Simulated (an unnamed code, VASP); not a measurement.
## One calculation of Ag, two programs

```xyz
1
Lattice="0.0000 2.0010 2.0010 2.0010 0.0000 2.0010 2.0010 2.0010 0.0000" Properties=species:S:1:pos:R:3 pbc="T T T"
Ag    0.0000    0.0000    0.0000
```

Alike in both runs: functional LDA; k mesh 16 × 16 × 16; occupations fermi-dirac, width 0.15 eV; no spin polarisation.

The unnamed code relaxed the structure, and its values are those at the end. VASP's run is a single point on that final structure, the one shown.

|  | VASP | unnamed code |
| --- | --- | --- |
| version | VASP 6.6.1 | unnamed code |
| potentials or method | VASP PAW LDA potentials, release 64 (Ag), cutoff 520 eV | scalar-relativistic, plane waves, PAW |
| valence electrons in the cell | 11 | 19 |

VASP gave:

| Property | Result |
| --- | --- |
| gap on the k mesh at the Fermi level (eV) | none |
| pressure (GPa) | 0.1 |

**Question.** Estimate the unnamed code's values.

**Answer.** gap on the k mesh at the Fermi level (eV): none; pressure (GPa): 0.0.

LDA's correlation is that of Perdew and Zunger in VASP and of Perdew and Wang (1992) in the unnamed code. A gap of «none» marks a metal or a gap that the smearing closes. VASP's potentials hold 11 valence electrons a cell and the unnamed code's 19, so a difference there can come from the potentials and not from the codes.

Time and hardware:

- unnamed code: 3 s of wall time on 4 threads of an Arm Neoverse V2, started by `dft run input.yaml --threads 4 --pin off --max-ram 10240MiB --backend cpu --events-out ev --progress --plain --runs-dir out`.

Each run was timed once on a shared host, so it is rough. The unnamed code's time covers its whole relaxation, of 4 steps. The unnamed code was a development build. These times show the scale of the cost.
